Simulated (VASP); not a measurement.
# Si4B in VASP: further runs

Runs on Si4B. Level: PBE. Tasks: single point.

All numbers are computed with VASP 6.6.1; they aren't measurements. Logs are shortened: lines on timing, memory, paths and dates and some standing lists are left out, and cuts for length are marked.

### 1 The cell of the first run

It takes space group Fd-3m (No. 227, cubic). Conventional cell: a = 8.223 Å, b = 8.223 Å, c = 8.223 Å, α = 90.00°, β = 90.00°, γ = 90.00°. Within 2.7 Å of Si (site symmetry 3m) lie 1 B at 2.03 Å and 3 Si at 2.50 Å. Within 2.7 Å of B (site symmetry -43m) lie 4 Si at 2.03 Å.

The cell was generated, and may not be a known phase.

### 2 Single point, PBE

Input file INCAR:

```
SYSTEM = Si4B
PREC = Accurate
ENCUT = 500
EDIFF = 1E-6
ISMEAR = 0
SIGMA = 0.1
LREAL = .False.
LASPH = .True.
NELM = 120
ALGO = Normal
ISIF = 2
LWAVE = .False.
LCHARG = .False.
GGA = PE
NBANDS = 30
GGA_COMPAT = .False.
```

Input file KPOINTS:

```
Automatic mesh
0
Gamma
  8 8 8
  0 0 0
```

Input file POSCAR:

```
Si4B
1.0
    0.0000000000      4.1113016792      4.1113016792
    4.1113016792      0.0000000000      4.1113016792
    4.1113016792      4.1113016792      0.0000000000
Si B
8 2
Direct
    0.3923776638      0.8228670086      0.3923776638
    0.8228670086      0.3923776638      0.3923776638
    0.8576223362      0.8576223362      0.8576223362
    0.8576223362      0.8576223362      0.4271329914
    0.4271329914      0.8576223362      0.8576223362
    0.8576223362      0.4271329914      0.8576223362
    0.3923776638      0.3923776638      0.3923776638
    0.3923776638      0.3923776638      0.8228670086
    0.0000000000      0.0000000000      0.0000000000
    0.2500000000      0.2500000000      0.2500000000
```

Potentials or basis: VASP PAW PBE potentials, release 64 (Si, B).

On the command line:

```console
> cat potpaw_PBE.64/Si/POTCAR potpaw_PBE.64/B/POTCAR > POTCAR
> mpirun -np 1 vasp_std > vasp.out
```

OUTCAR:

```text
SYSTEM = Si4B
   PREC = Accurate
   ENCUT = 500
   EDIFF = 1E-6
   ISMEAR = 0
   LREAL = .False.
   LASPH = .True.
   NELM = 120
   ISIF = 2
   GGA = PE

 ion  position               nearest neighbor table
   1  0.392  0.823  0.392-  10 2.03   7 2.50   8 2.50   2 2.50   5 2.92   4 2.92   3 2.92   3 2.92
                             5 2.92   4 2.92
   2  0.823  0.392  0.392-  10 2.03   7 2.50   8 2.50   1 2.50   6 2.92   4 2.92   3 2.92   3 2.92
                             6 2.92   4 2.92
   3  0.858  0.858  0.858-   9 2.03   5 2.50   6 2.50   4 2.50   1 2.92   2 2.92   1 2.92   8 2.92
                             2 2.92   8 2.92
   4  0.858  0.858  0.427-   9 2.03   5 2.50   6 2.50   3 2.50   1 2.92   2 2.92   7 2.92   7 2.92
                             1 2.92   2 2.92
   5  0.427  0.858  0.858-   9 2.03   4 2.50   6 2.50   3 2.50   8 2.92   1 2.92   7 2.92   7 2.92
                             8 2.92   1 2.92
   6  0.858  0.427  0.858-   9 2.03   4 2.50   5 2.50   3 2.50   8 2.92   2 2.92   7 2.92   7 2.92
                             8 2.92   2 2.92
   7  0.392  0.392  0.392-  10 2.03   2 2.50   8 2.50   1 2.50   5 2.92   6 2.92   4 2.92   5 2.92
                             4 2.92   6 2.92
   8  0.392  0.392  0.823-  10 2.03   2 2.50   7 2.50   1 2.50   5 2.92   6 2.92   3 2.92   3 2.92
                             5 2.92   6 2.92
   9  0.000  0.000  0.000-   3 2.03   4 2.03   5 2.03   6 2.03
  10  0.250  0.250  0.250-   7 2.03   2 2.03   1 2.03   8 2.03

  LATTYP: Found a face centered cubic cell.
 ALAT       =     8.2226033584

  Lattice vectors:

 A1 = (   0.0000000000,   4.1113016792,   4.1113016792)
 A2 = (   4.1113016792,   0.0000000000,   4.1113016792)
 A3 = (   4.1113016792,   4.1113016792,   0.0000000000)

Analysis of symmetry for initial positions (statically):
=====================================================================
 Subroutine PRICEL returns:
 Original cell was already a primitive cell.

 Routine SETGRP: Setting up the symmetry group for a
 face centered cubic supercell.

 Subroutine GETGRP returns: Found 48 space group operations
 (whereof 24 operations were pure point group operations)
 out of a pool of 48 trial point group operations.

The static configuration has the point symmetry T_d .
 The point group associated with its full space group is O_h .

Analysis of symmetry for dynamics (positions and initial velocities):
=====================================================================
 Subroutine PRICEL returns:
 Original cell was already a primitive cell.

 Routine SETGRP: Setting up the symmetry group for a
 face centered cubic supercell.

 Subroutine GETGRP returns: Found 48 space group operations
 (whereof 24 operations were pure point group operations)
[... 133 lines left out ...]
   EFERMI =   0.00;   METHOD = LEGACY
   ISMEAR =     0;   SIGMA  =   0.10  broadening in eV -4-tet -1-fermi 0-gaus
   EFERMI_NEDOS =   21; number of points for ismear=-14 and -15
   IALGO  =     38    algorithm
   IMIX   =      4    mixing-type and parameters
     AMIX     =   0.40;   BMIX     =  1.00
     AMIX_MAG =   1.60;   BMIX_MAG =  1.00
  volume/ion in A,a.u.               =      13.90        93.79
  Fermi-wavevector in a.u.,A,eV,Ry     =   1.062543  2.007916 15.360957  1.128999
  Thomas-Fermi vector in A             =   2.197998
   LORBIT       =      0    0 simple, 1 ext, 2 COOP (PROOUT), +10 PAW based schemes
   GGA     = PE    functional components
   LHFCALC =     F    Hartree Fock is set to
   AEXX    =    0.0000 exact exchange contribution
   IVDW    =     0    specifies the selected vdW correction
   LEPSILON=     F    determine dielectric tensor
   LRPA    =     F    only Hartree local field effects (RPA)
 non-spin polarized calculation
 Gauss-broadening in eV      SIGMA  =   0.10
  energy-cutoff  :      500.00
  volume of cell :      138.99
 maximum number of plane-waves:      3582
   NGX = 21   NGY = 21   NGZ = 21

 number of electron      37.9999999 magnetization

 Free energy of the ion-electron system (eV)
  ---------------------------------------------------
  ext. energy  EPLUGINS =         0.00000000
  ---------------------------------------------------
  free energy    TOTEN  =       -51.52361257 eV

  energy without entropy =      -51.51320529  energy(sigma->0) =      -51.51840893

 E-fermi :   8.7646     XC(G=0): -10.9023

 val. band max:        8.7585262078   @ k =   0.5000   0.5000   0.0000
 cond. band min:       8.7727447258   @ k =  -0.3750   0.3750   0.0000
 fundamental gap:      0.0142185180
 Fermi energy:         8.7646292130

 k-point     1 :       0.0000    0.0000    0.0000
  band No.  band energies     occupation
      1      -5.2892      2.00000
      2      -0.9125      2.00000
      3       0.1041      2.00000
      4       0.8946      2.00000
      5       0.8946      2.00000
      6       0.8946      2.00000
[... 781 lines left out ...]
     29      12.7357      0.00000
     30      12.8105      0.00000

 [... further k-points ...]

------------------------ aborting loop because EDIFF is reached ----------------------------------------

  FORCE on cell =-STRESS in cart. coord.  units (eV):
  Direction    XX          YY          ZZ          XY          YZ          ZX
  --------------------------------------------------------------------------------------
  -------------------------------------------------------------------------------------
  Total       -0.0752358     -0.0752358     -0.0752358      0.0000000     -0.0000000      0.0000000
  in kB       -0.8672951     -0.8672951     -0.8672951      0.0000000     -0.0000000      0.0000000
  external PRESSURE =      -0.8672951 kB  Pullay stress =       0.0000000 kB

 VOLUME and BASIS-vectors are now :
 -----------------------------------------------------------------------------
  energy-cutoff  :      500.00
  volume of cell :      138.99
      direct lattice vectors                 reciprocal lattice vectors
     0.000000000  4.111301679  4.111301679    -0.121615984  0.121615984  0.121615984
     4.111301679  0.000000000  4.111301679     0.121615984 -0.121615984  0.121615984
     4.111301679  4.111301679  0.000000000     0.121615984  0.121615984 -0.121615984

 POSITION                                       TOTAL-FORCE (eV/Angst)
 -----------------------------------------------------------------------------------
      4.99624      3.22637      4.99624        -0.004718      0.004718     -0.004718
      3.22637      4.99624      4.99624         0.004718     -0.004718     -0.004718
      7.05189      7.05189      7.05189        -0.004718     -0.004718     -0.004718
      5.28202      5.28202      7.05189         0.004718      0.004718     -0.004718
      7.05189      5.28202      5.28202        -0.004718      0.004718      0.004718
      5.28202      7.05189      5.28202         0.004718     -0.004718      0.004718
      3.22637      3.22637      3.22637         0.004718      0.004718      0.004718
      4.99624      4.99624      3.22637        -0.004718     -0.004718      0.004718
      0.00000      0.00000      0.00000        -0.000000     -0.000000     -0.000000
      2.05565      2.05565      2.05565        -0.000000     -0.000000     -0.000000
 -----------------------------------------------------------------------------------
    total drift:                               -0.000000     -0.000000     -0.000000

  FREE ENERGIE OF THE ION-ELECTRON SYSTEM (eV)
  ---------------------------------------------------
  free  energy   TOTEN  =       -51.5236125729 eV

  energy  without entropy=      -51.5132052938  energy(sigma->0) =      -51.51840893
```

OSZICAR:

```text
N       E                     dE             d eps       ncg     rms          rms(c)
DAV:   1     0.680268849082E+02    0.68027E+02   -0.15408E+04  1740   0.107E+03
DAV:   2    -0.482569385499E+02   -0.11628E+03   -0.11054E+03  2170   0.156E+02
DAV:   3    -0.541954412661E+02   -0.59385E+01   -0.58236E+01  2282   0.314E+01
DAV:   4    -0.542654830469E+02   -0.70042E-01   -0.69781E-01  2142   0.393E+00
DAV:   5    -0.542663349909E+02   -0.85194E-03   -0.85178E-03  2236   0.418E-01    0.115E+01
DAV:   6    -0.516031700964E+02    0.26632E+01   -0.72487E+00  1854   0.125E+01    0.585E+00
DAV:   7    -0.515475123992E+02    0.55658E-01   -0.19046E+00  2108   0.579E+00    0.255E+00
DAV:   8    -0.515266027031E+02    0.20910E-01   -0.93925E-02  2234   0.142E+00    0.846E-01
DAV:   9    -0.515238279130E+02    0.27748E-02   -0.15993E-02  2158   0.627E-01    0.220E-01
DAV:  10    -0.515236044413E+02    0.22347E-03   -0.15662E-03  2014   0.225E-01    0.101E-01
DAV:  11    -0.515236197371E+02   -0.15296E-04   -0.96129E-05  2264   0.482E-02    0.472E-02
DAV:  12    -0.515236139589E+02    0.57782E-05   -0.76042E-05  2010   0.343E-02    0.931E-03
DAV:  13    -0.515236125447E+02    0.14142E-05   -0.97662E-06  2010   0.137E-02    0.406E-03
DAV:  14    -0.515236125729E+02   -0.28159E-07   -0.38538E-07  1212   0.311E-03
   1 F= -.51523613E+02 E0= -.51518409E+02  d E =-.104073E-01
```

stdout:

```text
POSCAR found type information on POSCAR SiB
 POSCAR found :  2 types and      10 ions
 scaLAPACK will be used
 LDA part: xc-table for (Slater+PW92), standard interpolation
 POSCAR, INCAR and KPOINTS ok, starting setup
 FFT: planning ... GRIDC
 FFT: planning ... GRID_SOFT
 FFT: planning ... GRID
 WAVECAR not read
 entering main loop
```

Wall time 2.6 min (1 thread of Intel Xeon 8481C, shared host); peak memory 0.29 GiB.

Results:

- Free energy: -51.5236 eV
- Pressure: -0.1 GPa
- Largest force: 0.008 eV/Å
- Band gap on the k mesh: zero (bands 19 and 20 overlap by 3.60 eV)

Forces in eV/Å, atoms in the order of the input:
```
Si  -0.005  0.005 -0.005
Si   0.005 -0.005 -0.005
Si  -0.005 -0.005 -0.005
Si   0.005  0.005 -0.005
Si  -0.005  0.005  0.005
Si   0.005 -0.005  0.005
Si   0.005  0.005  0.005
Si  -0.005 -0.005  0.005
B    0.000  0.000  0.000
B    0.000  0.000  0.000
```

(Continued in part 2 of 2.)

The gap in the log of VASP goes by the Fermi energy; the results here count the filled bands.